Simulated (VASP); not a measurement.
# Lu (Pm-3m) in VASP: single point with PBE

Aim: the single point of Lu with PBE.

All numbers are computed with VASP 6.6.1; they aren't measurements. Logs are shortened: lines on timing, memory, paths and dates and some standing lists are left out, and cuts for length are marked.

## 1. The cell of the first run

Symmetry: Pm-3m, No. 221, cubic system. Conventional cell: a = 4.702 Å, b = 4.702 Å, c = 4.702 Å, α = 90.00°, β = 90.00°, γ = 90.00°. Within 4.4 Å of Lu (site symmetry 4/mmm) lie 8 Lu at 3.33 Å.

The cell was generated, and may not be a known phase.

## 2. Single point, PBE

INCAR

```
SYSTEM = Lu
PREC = Accurate ; ENCUT = 510
EDIFF = 1E-6 ; ISMEAR = 0
SIGMA = 0.1 ; LREAL = .False.
LASPH = .True. ; NELM = 300
ALGO = All ; ISIF = 2
LWAVE = .False. ; LCHARG = .False.
GGA = PE ; NBANDS = 44
GGA_COMPAT = .False. ; ISEARCH = 1
KPAR = 4
```

KPOINTS

```
Automatic mesh
0
Gamma
  10 10 10
  0 0 0
```

POSCAR

```
Lu
1.0
    4.7022947949      0.0000000000      0.0000000000
    0.0000000000      4.7022947949      0.0000000000
    0.0000000000      0.0000000000      4.7022947949
Lu
3
Direct
    0.5000000000      0.0000000000      0.0000000000
    0.0000000000      0.5000000000      0.0000000000
    0.0000000000      0.0000000000      0.5000000000
```

Potentials or basis: VASP PAW PBE potentials, release 64 (Lu).

Command:

```sh
cat potpaw_PBE.64/Lu/POTCAR > POTCAR
mpirun -np 4 vasp_std > vasp.out
```

OUTCAR:

```text
SYSTEM = Lu
   PREC = Accurate
   ENCUT = 510
   EDIFF = 1E-6
   ISMEAR = 0
   LREAL = .False.
   LASPH = .True.
   NELM = 300
   ISIF = 2
   GGA = PE

 ion  position               nearest neighbor table
   1  0.500  0.000  0.000-   2 3.33   3 3.33   3 3.33   2 3.33   2 3.33   3 3.33   3 3.33   2 3.33

   2  0.000  0.500  0.000-   1 3.33   3 3.33   3 3.33   1 3.33   3 3.33   3 3.33   1 3.33   1 3.33

   3  0.000  0.000  0.500-   1 3.33   2 3.33   1 3.33   2 3.33   2 3.33   2 3.33   1 3.33   1 3.33

  LATTYP: Found a simple cubic cell.
 ALAT       =     4.7022947949

  Lattice vectors:

 A1 = (   4.7022947949,   0.0000000000,   0.0000000000)
 A2 = (   0.0000000000,   4.7022947949,   0.0000000000)
 A3 = (   0.0000000000,   0.0000000000,   4.7022947949)

Analysis of symmetry for initial positions (statically):
=====================================================================
 Subroutine PRICEL returns:
 Original cell was already a primitive cell.

 Routine SETGRP: Setting up the symmetry group for a
 simple cubic supercell.

 Subroutine GETGRP returns: Found 48 space group operations
 (whereof 48 operations were pure point group operations)
 out of a pool of 48 trial point group operations.

The static configuration has the point symmetry O_h .

Analysis of symmetry for dynamics (positions and initial velocities):
=====================================================================
 Subroutine PRICEL returns:
 Original cell was already a primitive cell.

 Routine SETGRP: Setting up the symmetry group for a
 simple cubic supercell.

 Subroutine GETGRP returns: Found 48 space group operations
 (whereof 48 operations were pure point group operations)
 out of a pool of 48 trial point group operations.

The dynamic configuration has the point symmetry O_h .

 Subroutine INISYM returns: Found 48 space group operations
 (whereof 48 operations are pure point group operations),
 and found     1 'primitive' translations

----------------------------------------------------------------------------------------

                                     Primitive cell

  volume of cell :     103.9752

  direct lattice vectors                    reciprocal lattice vectors
     4.702294795  0.000000000  0.000000000     0.212662124  0.000000000  0.000000000
     0.000000000  4.702294795  0.000000000     0.000000000  0.212662124  0.000000000
     0.000000000  0.000000000  4.702294795     0.000000000  0.000000000  0.212662124

  length of vectors
     4.702294795  4.702294795  4.702294795     0.212662124  0.212662124  0.212662124

  position of ions in fractional coordinates (direct lattice)
     0.500000000  0.000000000  0.000000000
     0.000000000  0.500000000  0.000000000
     0.000000000  0.000000000  0.500000000

  ion indices of the primitive-cell ions
   primitive index   ion index
                 1           1
                 2           2
                 3           3

----------------------------------------------------------------------------------------

 KPOINTS: Automatic mesh

Automatic generation of k-mesh.
 Grid dimensions read from file:
 generate k-points for:   10   10   10

 Generating k-lattice:

  Cartesian coordinates                     Fractional coordinates (reciprocal lattice)
     0.021266212  0.000000000  0.000000000     0.100000000  0.000000000  0.000000000
     0.000000000  0.021266212  0.000000000     0.000000000  0.100000000  0.000000000
     0.000000000  0.000000000  0.021266212     0.000000000  0.000000000  0.100000000

  Length of vectors
     0.021266212  0.021266212  0.021266212

  Shift w.r.t. Gamma in fractional coordinates (k-lattice)
     0.000000000  0.000000000  0.000000000

 Subroutine IBZKPT returns following result:
 ===========================================

 Found     56 irreducible k-points:

 Following reciprocal coordinates:
            Coordinates               Weight
  0.000000  0.000000  0.000000      1.000000
  0.100000  0.000000  0.000000      6.000000
  0.200000  0.000000  0.000000      6.000000
  0.300000  0.000000  0.000000      6.000000
  0.400000  0.000000  0.000000      6.000000
  0.500000  0.000000  0.000000      3.000000
[... 16 lines left out ...]
  0.200000  0.100000  0.100000     24.000000
  0.300000  0.100000  0.100000     24.000000
 [... further k-points ...]
   k-points           NKPTS =     56   k-points in BZ     NKDIM =     56   number of bands    NBANDS=     44
   number of dos      NEDOS =    301   number of ions     NIONS =      3
   total plane-waves  NPLWV =  46656
   dimension x,y,z NGX =    36 NGY =   36 NGZ =   36
   dimension x,y,z NGXF=    72 NGYF=   72 NGZF=   72
   ions per type =               3
   NGX,Y,Z   is equivalent  to a cutoff of  12.73, 12.73, 12.73 a.u.
   NGXF,Y,Z  is equivalent  to a cutoff of  25.46, 25.46, 25.46 a.u.
 SYSTEM =  Lu
   PREC   = accura    normal or accurate (medium, high low for compatibility)
   ISTART =      0    job   : 0-new  1-cont  2-samecut
   ICHARG =      2    charge: 1-file 2-atom 10-const
   ISPIN  =      1    spin polarized calculation?
   LNONCOLLINEAR =      F non collinear calculations
   LSORBIT =      F    spin-orbit coupling
   LASPH  =      T    aspherical Exc in radial PAW
   ENCUT  =  510.0 eV  37.48 Ry    6.12 a.u.   8.66  8.66  8.66*2*pi/ulx,y,z
   NELM   =    300;   NELMIN=  2; NELMDL= -5     # of ELM steps
   EDIFF  = 0.1E-05   stopping-criterion for ELM
   LREAL  =      F    real-space projection
   EDIFFG = 0.1E-04   stopping-criterion for IOM
   NSW    =      0    number of steps for IOM
   IBRION =     -1    ionic relax: 0-MD 1-quasi-New 2-CG
   NFREE  =      0    steps in history (QN), initial steepest desc. (CG)
   ISIF   =      2    stress and relaxation
   ISYM   =      2    0-nonsym 1-usesym 2-fastsym
   POTIM  = 0.5000    time-step for ionic-motion
   TEBEG  =    0.0;   TEEND  =   0.0 temperature during run
   PSTRESS=    0.0 pullay stress
   NELECT =      75.0000    total number of electrons
   NUPDOWN=      -1.0000    fix difference up-down
   EMIN   =  10.00;   EMAX   =-10.00  energy-range for DOS
   EFERMI =   0.00;   METHOD = LEGACY
   ISMEAR =     0;   SIGMA  =   0.10  broadening in eV -4-tet -1-fermi 0-gaus
   EFERMI_NEDOS =   21; number of points for ismear=-14 and -15
   IALGO  =     58    algorithm
   IMIX   =      4    mixing-type and parameters
     AMIX     =   0.40;   BMIX     =  1.00
     AMIX_MAG =   1.60;   BMIX_MAG =  1.00
  volume/ion in A,a.u.               =      34.66       233.89
  Fermi-wavevector in a.u.,A,eV,Ry     =   1.468201  2.774497 29.328896  2.155613
  Thomas-Fermi vector in A             =   2.583727
   LORBIT       =      0    0 simple, 1 ext, 2 COOP (PROOUT), +10 PAW based schemes
   GGA     = PE    functional components
   LHFCALC =     F    Hartree Fock is set to
   AEXX    =    0.0000 exact exchange contribution
   IVDW    =     0    specifies the selected vdW correction
   LEPSILON=     F    determine dielectric tensor
   LRPA    =     F    only Hartree local field effects (RPA)
 non-spin polarized calculation
 Gauss-broadening in eV      SIGMA  =   0.10
  energy-cutoff  :      510.00
  volume of cell :      103.98
 maximum number of plane-waves:      2800
 NGX is ok and might be reduce to    36

 number of electron      74.9999955 magnetization

 Free energy of the ion-electron system (eV)
  ---------------------------------------------------
  ext. energy  EPLUGINS =         0.00000000
  ---------------------------------------------------
  free energy    TOTEN  =       -11.39191069 eV

  energy without entropy =      -11.36399101  energy(sigma->0) =      -11.37795085

 E-fermi :   1.4407     XC(G=0):  -9.7290

 val. band max:        1.4392397259   @ k =   0.4000   0.3000   0.3000
 cond. band min:       1.4436849196   @ k =   0.2000   0.1000   0.1000
 fundamental gap:      0.0044451937
 Fermi energy:         1.4407152916

 k-point     1 :       0.0000    0.0000    0.0000
  band No.  band energies     occupation
      1     -55.1194      2.00000
      2     -55.0709      2.00000
      3     -55.0709      2.00000
      4     -25.9878      2.00000
      5     -25.9878      2.00000
      6     -25.9878      2.00000
[... 36 lines left out ...]
     43       4.2794      0.00000
     44       5.2397      0.00000

 k-point     2 :       0.1000    0.0000    0.0000
  band No.  band energies     occupation
      1     -55.1184      2.00000
      2     -55.0719      2.00000
      3     -55.0709      2.00000
      4     -25.9813      2.00000
      5     -25.9813      2.00000
      6     -25.9779      2.00000
[... 36 lines left out ...]
     43       4.1039      0.00000
     44       5.2376      0.00000

 k-point     3 :       0.2000    0.0000    0.0000
  band No.  band energies     occupation
      1     -55.1154      2.00000
      2     -55.0749      2.00000
      3     -55.0709      2.00000
      4     -25.9632      2.00000
      5     -25.9632      2.00000
      6     -25.9493      2.00000
[... 36 lines left out ...]
     43       3.7504      0.00000
     44       4.9050      0.00000

 k-point     4 :       0.3000    0.0000    0.0000
  band No.  band energies     occupation
      1     -55.1108      2.00000
      2     -55.0794      2.00000
      3     -55.0708      2.00000
      4     -25.9372      2.00000
      5     -25.9372      2.00000
      6     -25.9046      2.00000
[... 882 lines left out ...]
     43       3.7791      0.00000
     44       5.3265      0.00000

 k-point    23 :       0.2000    0.1000    0.1000
  band No.  band energies     occupation
      1     -55.1134      2.00000
      2     -55.0753      2.00000
      3     -55.0724      2.00000
      4     -25.9865      2.00000
      5     -25.9365      2.00000
      6     -25.9172      2.00000
[... 36 lines left out ...]
     43       3.5012      0.00000
     44       5.1665      0.00000

 k-point    24 :       0.3000    0.1000    0.1000
  band No.  band energies     occupation
      1     -55.1091      2.00000
      2     -55.0796      2.00000
      3     -55.0724      2.00000
      4     -25.9667      2.00000
      5     -25.9115      2.00000
      6     -25.8785      2.00000
[... 36 lines left out ...]
     43       3.3675      0.00000
     44       4.6468      0.00000

 [... further k-points ...]

------------------------ aborting loop because EDIFF is reached ----------------------------------------

  FORCE on cell =-STRESS in cart. coord.  units (eV):
  Direction    XX          YY          ZZ          XY          YZ          ZX
  --------------------------------------------------------------------------------------
  -------------------------------------------------------------------------------------
  Total        0.0367175      0.0367175      0.0367175     -0.0000000     -0.0000000     -0.0000000
  in kB        0.5657881      0.5657881      0.5657881     -0.0000000     -0.0000000     -0.0000000
  external PRESSURE =       0.5657881 kB  Pullay stress =       0.0000000 kB

 VOLUME and BASIS-vectors are now :
 -----------------------------------------------------------------------------
  energy-cutoff  :      510.00
  volume of cell :      103.98
      direct lattice vectors                 reciprocal lattice vectors
     4.702294795  0.000000000  0.000000000     0.212662124  0.000000000  0.000000000
     0.000000000  4.702294795  0.000000000     0.000000000  0.212662124  0.000000000
     0.000000000  0.000000000  4.702294795     0.000000000  0.000000000  0.212662124

 POSITION                                       TOTAL-FORCE (eV/Angst)
 -----------------------------------------------------------------------------------
      2.35115      0.00000      0.00000         0.000000      0.000000      0.000000
      0.00000      2.35115      0.00000         0.000000      0.000000      0.000000
      0.00000      0.00000      2.35115         0.000000      0.000000      0.000000
 -----------------------------------------------------------------------------------
    total drift:                                0.000000      0.000000     -0.000000

  FREE ENERGIE OF THE ION-ELECTRON SYSTEM (eV)
  ---------------------------------------------------
  free  energy   TOTEN  =       -11.3919106904 eV

  energy  without entropy=      -11.3639922692  energy(sigma->0) =      -11.37795148
```

It took 1.9 min on 4 MPI ranks of Intel Xeon Platinum 8259CL at 2.50GHz (Skylake/Cascade Lake), shared host; peak memory 0.55 GiB.

What came out:

```yaml
Free_energy: -11.3919 eV
Pressure: 0.1 GPa
Band_gap_on_the_k_mesh: zero (an odd number of electrons rules out a gap without spin polarisation)
```

Caveat: spin-orbit coupling is left out, which moves the levels of the heavy elements.
